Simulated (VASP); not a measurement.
# LiH20ClO10 in VASP: notebook

The runs below take LiH20ClO10 through single point, with PBE+D3(BJ).

Program: VASP 6.6.1. These are calculated values, not measurements. Logs are shortened: lines on timing, memory, paths and dates and some standing lists are left out, and cuts for length are marked.

### Step 1. The cell of the first run

The cell holds a disordered packing, 32 atoms: a = 7.647 Å, b = 7.647 Å, c = 7.647 Å, α = 90.00°, β = 90.00°, γ = 90.00°.

### Step 2. Single point, PBE+D3(BJ)

INCAR reads:

```
  PREC = Accurate
  ENCUT = 650
  EDIFF = 1E-6
  ISMEAR = -1
  SIGMA = 0.02
  LREAL = Auto
  LASPH = True
  NELM = 120
  ALGO = Normal
  ISIF = 2
  LWAVE = False
  LCHARG = False
  GGA = PE
  IVDW = 12
  NBANDS = 67
  GGA_COMPAT = False
```

KPOINTS reads:

```
Automatic mesh
0
Gamma
  1 1 1
```

POSCAR reads:

```
LiH20ClO10
1.0
    7.6471670000      0.0000000000      0.0000000000
    0.0000000000      7.6471670000      0.0000000000
    0.0000000000      0.0000000000      7.6471670000
O H Li Cl
10 20 1 1
Direct
    0.7540308718      0.9178039397      0.3067410454
    0.4913715105      0.1811520528      0.5192118859
    0.0290042051      0.4600004158      1.0114595379
    0.0441470678      0.6091667672      0.3410020992
    0.6399101785      0.8851774781      0.6421724542
    0.5592920882      0.3703986064      0.9396943992
    0.4419152871      0.5754287830      0.2903035856
    0.5090512604      0.0661029111      0.1249743859
    0.0986901424      0.9686332206      0.5617243615
    0.7357103618      0.4691279790      0.6129328678
    0.6782250211      0.9913736682      0.2271298639
    0.6892617881      0.9063094869      0.4171087149
    0.5335309141      0.2982542424      0.5433907746
    0.5419131032      0.1617854037      0.3984220562
    0.1243336258      0.5384085374      0.9645663551
    0.1056992740      0.3604210553      1.0457859754
    0.1423010639      0.5462022733      0.3823245916
    0.0172612943      0.5608482200      0.2187345981
    0.5475753308      0.7961510452      0.6709282013
    0.5735326559      0.9937797880      0.6395178764
    0.4941437790      0.4783863096      0.9479850512
    0.6554061131      0.3929690564      0.8594555343
    0.3959374759      0.6438724301      0.1896650093
    0.5210818595      0.5020682823      0.2255606553
    0.4549004880     -0.0381186915      0.0661682947
    0.5252794924      0.1555870298      0.0303772626
    0.1084453890      0.8885643533      0.6697774483
    0.2241745211      0.9774077119      0.5214087779
    0.7077522957      0.5788548884      0.5535383234
    0.8309351685      0.4354553784      0.5312424850
   -0.0344702816      0.8343481972      0.3921975288
    0.3192031768      0.7346511460      0.9342806297
```

Potentials or basis: VASP PAW PBE potentials, release 64 (O, H, Li_sv, Cl).

Run with:

```
$ cat potpaw_PBE.64/O/POTCAR potpaw_PBE.64/H/POTCAR potpaw_PBE.64/Li_sv/POTCAR potpaw_PBE.64/Cl/POTCAR > POTCAR
$ mpirun -np 1 vasp_gam > vasp.out
```

OUTCAR:

```text
PREC = Accurate
   ENCUT = 650
   EDIFF = 1E-6
   ISMEAR = -1
   LREAL = Auto
   LASPH = True
   NELM = 120
   ISIF = 2
   GGA = PE
   IVDW = 12
 IVDW          = 12

 ion  position               nearest neighbor table
   1  0.754  0.918  0.307-  12 0.98  11 1.01  31 1.86
   2  0.491  0.181  0.519-  13 0.97  14 1.01
   3  0.029  0.460  0.011-  16 1.00  15 1.01
   4  0.044  0.609  0.341-  17 0.95  18 1.03  31 1.87
   5  0.640  0.885  0.642-  20 0.97  19 1.01
   6  0.559  0.370  0.940-  21 0.97  22 0.97
   7  0.442  0.575  0.290-  24 0.96  23 0.99
   8  0.509  0.066  0.125-  26 1.00  25 1.00
   9  0.099  0.969  0.562-  28 1.01  27 1.03  31 1.94
  10  0.736  0.469  0.613-  29 0.98  30 0.99
  11  0.678  0.991  0.227-   1 1.01
  12  0.689  0.906  0.417-   1 0.98
  13  0.534  0.298  0.543-   2 0.97
  14  0.542  0.162  0.398-   2 1.01
  15  0.124  0.538  0.965-   3 1.01
  16  0.106  0.360  0.046-   3 1.00
[... 12 lines left out ...]
  29  0.708  0.579  0.554-  10 0.98
  30  0.831  0.435  0.531-  10 0.99
  31  0.966  0.834  0.392-   1 1.86   4 1.87   9 1.94
  32  0.319  0.735  0.934-

  LATTYP: Found a simple cubic cell.
 ALAT       =     7.6471670000

  Lattice vectors:

 A1 = (   7.6471670000,   0.0000000000,   0.0000000000)
 A2 = (   0.0000000000,   7.6471670000,   0.0000000000)
 A3 = (   0.0000000000,   0.0000000000,   7.6471670000)

Analysis of symmetry for initial positions (statically):
=====================================================================
 Subroutine PRICEL returns:
 Original cell was already a primitive cell.

 Routine SETGRP: Setting up the symmetry group for a
 simple cubic supercell.

 Subroutine GETGRP returns: Found  1 space group operations
 (whereof  1 operations were pure point group operations)
 out of a pool of 48 trial point group operations.

The static configuration has the point symmetry C_1 .

Analysis of symmetry for dynamics (positions and initial velocities):
=====================================================================
 Subroutine PRICEL returns:
 Original cell was already a primitive cell.

 Routine SETGRP: Setting up the symmetry group for a
 simple cubic supercell.
[... 139 lines left out ...]
   ENCUT  =  650.0 eV  47.77 Ry    6.91 a.u.  15.90 15.90 15.90*2*pi/ulx,y,z
   NELM   =    120;   NELMIN=  2; NELMDL= -5     # of ELM steps
   EDIFF  = 0.1E-05   stopping-criterion for ELM
   LREAL  =      T    real-space projection
   EDIFFG = 0.1E-04   stopping-criterion for IOM
   NSW    =      0    number of steps for IOM
   IBRION =     -1    ionic relax: 0-MD 1-quasi-New 2-CG
   NFREE  =      0    steps in history (QN), initial steepest desc. (CG)
   ISIF   =      2    stress and relaxation
   ISYM   =      2    0-nonsym 1-usesym 2-fastsym
   POTIM  = 0.5000    time-step for ionic-motion
   TEBEG  =    0.0;   TEEND  =   0.0 temperature during run
   PSTRESS=    0.0 pullay stress
   NELECT =      90.0000    total number of electrons
   NUPDOWN=      -1.0000    fix difference up-down
   EMIN   =  10.00;   EMAX   =-10.00  energy-range for DOS
   EFERMI =   0.00;   METHOD = LEGACY
   ISMEAR =    -1;   SIGMA  =   0.02  broadening in eV -4-tet -1-fermi 0-gaus
   EFERMI_NEDOS =   21; number of points for ismear=-14 and -15
   IALGO  =     38    algorithm
   IMIX   =      4    mixing-type and parameters
     AMIX     =   0.40;   BMIX     =  1.00
     AMIX_MAG =   1.60;   BMIX_MAG =  1.00
  volume/ion in A,a.u.               =      13.97        94.31
  Fermi-wavevector in a.u.,A,eV,Ry     =   0.959375  1.812956 12.522809  0.920401
  Thomas-Fermi vector in A             =   2.088566
   LORBIT       =      0    0 simple, 1 ext, 2 COOP (PROOUT), +10 PAW based schemes
   GGA     = PE    functional components
   LHFCALC =     F    Hartree Fock is set to
   AEXX    =    0.0000 exact exchange contribution
   IVDW    =    12    specifies the selected vdW correction
   LEPSILON=     F    determine dielectric tensor
   LRPA    =     F    only Hartree local field effects (RPA)
 non-spin polarized calculation
  energy-cutoff  :      650.00
  volume of cell :      447.20
 maximum number of plane-waves:      8416
 NGX is ok and might be reduce to    64

 number of electron      89.9999997 magnetization

 Free energy of the ion-electron system (eV)
  ---------------------------------------------------
  ext. energy  EPLUGINS =         0.00000000
  ---------------------------------------------------
  free energy    TOTEN  =      -152.98960843 eV

  energy without entropy =     -152.98960843  energy(sigma->0) =     -152.98960843

 E-fermi :  -3.3921     XC(G=0):  -5.8702

 val. band max:       -4.0222067230   @ k =   0.0000   0.0000   0.0000
 cond. band min:       0.2830230616   @ k =   0.0000   0.0000   0.0000
 fundamental gap:      4.3052297846
 Fermi energy:        -3.3921370233

 k-point     1 :       0.0000    0.0000    0.0000
  band No.  band energies     occupation
      1     -46.6800      2.00000
      2     -23.2646      2.00000
      3     -23.1542      2.00000
      4     -23.0075      2.00000
      5     -22.8470      2.00000
      6     -22.6946      2.00000
[... 49 lines left out ...]
     56       4.9212      0.00000
     57       4.9628      0.00000
 [bands above 57 left out]

------------------------ aborting loop because EDIFF is reached ----------------------------------------

 Edisp (eV)   -1.00319

 E8    (eV) :    -0.2319

  FORCE on cell =-STRESS in cart. coord.  units (eV):
  Direction    XX          YY          ZZ          XY          YZ          ZX
  --------------------------------------------------------------------------------------
  -------------------------------------------------------------------------------------
  Total      -2.91504    -1.43256    -6.09834    -2.55249     1.05570     0.91532
  in kB     -10.44367    -5.13241   -21.84846    -9.14477     3.78223     3.27929
  external pressure =      -12.47 kB  Pullay stress =        0.00 kB

 VOLUME and BASIS-vectors are now :
 -----------------------------------------------------------------------------
  energy-cutoff  :      650.00
  volume of cell :      447.20
      direct lattice vectors                 reciprocal lattice vectors
     7.647167000  0.000000000  0.000000000     0.130767381  0.000000000  0.000000000
     0.000000000  7.647167000  0.000000000     0.000000000  0.130767381  0.000000000
     0.000000000  0.000000000  7.647167000     0.000000000  0.000000000  0.130767381

 POSITION                                       TOTAL-FORCE (eV/Angst)
 -----------------------------------------------------------------------------------
      5.76620      7.01860      2.34570         0.320564      0.276191     -0.279323
      3.75760      1.38530      3.97050         0.411191     -0.518333     -1.679096
      0.22180      3.51770      0.08763         1.439382     -0.412364      0.342136
      0.33760      4.65840      2.60770        -1.762453      0.268059     -1.127171
      4.89350      6.76910      4.91080        -0.737967     -1.742473      0.269771
      4.27700      2.83250      7.18600         0.299468     -0.723431      0.273234
[... 24 lines left out ...]
      7.38357      6.38040      2.99920        -0.029030      0.237905     -0.176701
      2.44100      5.61800      7.14460         0.019241      0.070817     -0.283343
 -----------------------------------------------------------------------------------
    total drift:                                0.004154     -0.008688     -0.004971

  FREE ENERGIE OF THE ION-ELECTRON SYSTEM (eV)
  ---------------------------------------------------
  free  energy   TOTEN  =      -153.9927979901 eV

  energy  without entropy=     -153.9927979901  energy(sigma->0) =     -153.99279799
```

It took 1.8 min on 1 thread of Intel Xeon 8481C, shared host; peak memory 0.55 GiB.

Results:

| Quantity | Value |
| --- | --- |
| Free energy | -153.9928 eV |
| Pressure | -1.2 GPa |
| Largest force | 2.370 eV/Å |
| Band gap on the k mesh | 4.31 eV |
| Dispersion energy per atom | -0.031 eV |

Forces on the atoms (eV/Å):
```
O    0.321  0.276 -0.279
O    0.411 -0.518 -1.679
O    1.439 -0.412  0.342
O   -1.762  0.268 -1.127
O   -0.738 -1.742  0.270
O    0.299 -0.723  0.273
O   -0.466  0.399 -0.131
O   -0.289 -0.129 -0.938
O    1.524 -1.494  1.030
O    0.705  0.108 -1.286
H    0.166 -0.568  0.031
H   -0.237 -0.095  0.326
H    0.176  0.518  0.523
H   -0.887 -0.006  1.150
H   -0.635  0.157  0.069
H   -0.840  0.336 -0.208
H    1.395 -0.619  0.312
H    0.404  0.161  0.659
H    0.857  0.797  0.061
H   -0.152  0.851 -0.153
H   -0.435  0.624 -0.250
H    0.121  0.157 -0.172
H   -0.123  0.143  0.366
H    0.584 -0.641 -0.031
H    0.247  0.529  0.325
H   -0.083 -0.121  0.606
H    0.015  1.326 -1.377
H   -1.260  0.197  0.572
H   -0.518  0.227  0.406
H   -0.228 -0.312  0.771
Li  -0.029  0.238 -0.177
Cl   0.019  0.071 -0.283
```

Caveat: the k points lie up to 0.82 Å⁻¹ apart; the atoms stand as in a frame of molecular dynamics.

### Step 3. Single point, PBE+D3(BJ)

INCAR reads:

```
PREC = Accurate ; ENCUT = 650
EDIFF = 1E-6 ; ISMEAR = -1
SIGMA = 0.02 ; LREAL = Auto
LASPH = True ; NELM = 120
ALGO = Normal ; ISIF = 2
LWAVE = False ; LCHARG = False
GGA = PE ; IVDW = 12
NBANDS = 67 ; GGA_COMPAT = False
```

KPOINTS reads:

```
regular mesh
0
Gamma
  1 1 1
```

POSCAR reads:

```
LiH20ClO10
1.0
    7.6471670000      0.0000000000      0.0000000000
    0.0000000000      7.6471670000      0.0000000000
    0.0000000000      0.0000000000      7.6471670000
O H Li Cl
10 20 1 1
Direct
    0.7817012496      0.8590240020      0.2957042785
    0.4953076087      0.2058801645      0.5283525258
    0.0198635652      0.5656996898      0.9141162995
    0.0782642775      0.6805134503      0.3474358543
    0.6694112996      0.8777237374      0.6820957356
    0.5235925932      0.4220778754      0.9678878466
    0.4711156432      0.7082099816      0.2539241003
    0.5934092978      0.0910794808      0.0939694399
    0.1203582974      0.9964605193      0.6267157498
    0.7686768185      0.5291763603      0.6608721897
    0.7604777037      0.9597671922      0.2170215454
    0.6636183047      0.8031863303      0.2810844853
    0.5030490376      0.3359283248      0.5352831970
    0.5106858527      0.1783928610      0.4074319287
    0.1047315954      0.6669136427      0.8816859891
    0.0946755838      0.4628642215      0.9170062587
    0.2062332364      0.6390471138      0.3487435282
    0.0397925140      0.6556676479      0.2280321588
    0.6041060696      0.8562909637      0.7961902754
    0.6058191223      0.9725562421      0.6241788626
    0.4723971636      0.5295948160      0.9212954288
    0.6341041068      0.4203909762      0.9014972473
    0.4073142381      0.7577838957      0.1554693392
    0.5319355521      0.6028899330      0.2103262555
    0.5021598194      0.0277880684      0.0315410923
    0.5839548162      0.2082732076      0.0551969115
    0.2026632869      0.9576095304      0.7257328106
    0.1727044800      1.0980798510      0.5689688744
    0.7382341722      0.6549091971      0.6388117325
    0.8737876393      0.5523744937      0.7329250165
   -0.0697120908      0.8602793688      0.4968375870
    0.3307760900      0.8115685194      0.9104809664
```

Potentials or basis: VASP PAW PBE potentials, release 64 (O, H, Li_sv, Cl).

Run with:

```
$ cat potpaw_PBE.64/O/POTCAR potpaw_PBE.64/H/POTCAR potpaw_PBE.64/Li_sv/POTCAR potpaw_PBE.64/Cl/POTCAR > POTCAR
$ mpirun -np 1 vasp_gam > vasp.out
```

Run time: 3.2 min. Hardware: 1 thread of Intel Xeon 8481C, shared host; peak memory 0.53 GiB.

It converged, with:

```yaml
Free_energy: -153.9329 eV
Pressure: -1.1 GPa
Largest_force: 2.286 eV/Å
Band_gap_on_the_k_mesh: 4.32 eV
Dispersion_energy_per_atom: -0.032 eV
```

Forces on the atoms (eV/Å):
```
O   -0.511  0.613 -0.485
O   -0.367  1.085  0.904
O    0.881  1.316 -0.395
O    2.137 -0.807  0.079
O   -0.283 -0.219  1.102
O    0.636  0.206 -0.181
O    0.662 -1.000  1.111
O    0.327 -1.367  0.820
O    0.370 -0.180  0.563
O    0.055  1.226 -0.091
H    0.222 -0.105  0.195
H    0.257 -0.005  0.499
H    0.241 -1.138  0.086
H    0.168 -0.198 -1.129
H   -0.855 -1.422  0.703
H    0.071 -0.002 -0.051
H   -1.862  0.875  0.035
H   -0.161  0.124  0.105
H    0.627  0.340 -1.522
H   -0.037  0.090  0.114
H   -0.369  0.155  0.072
H   -0.112  0.071 -0.165
H   -0.211  0.067 -0.699
H   -0.558  0.301 -0.195
H   -0.185 -0.173 -0.089
H   -0.320  1.541 -0.493
H   -0.825  0.446 -1.202
H    0.182 -0.338  0.346
H   -0.614 -0.827  0.003
H    0.061 -0.730  0.271
Li   0.314 -0.135 -0.111
Cl   0.059  0.192 -0.200
```

Stress tensor (GPa, compression positive):
```
-1.50  0.07  0.51
 0.07 -1.03 -0.38
 0.51 -0.38 -0.69
```

Levels at points of the mesh, in eV from the valence-band top:
```csv
k point,band 43,band 44,band 45,band 46,band 47,band 48
"(0.00, 0.00, 0.00)",-0.41,-0.38,0.00,4.32,6.60,6.91
```

Caveat: the k points lie up to 0.82 Å⁻¹ apart; the atoms stand as in a frame of molecular dynamics.
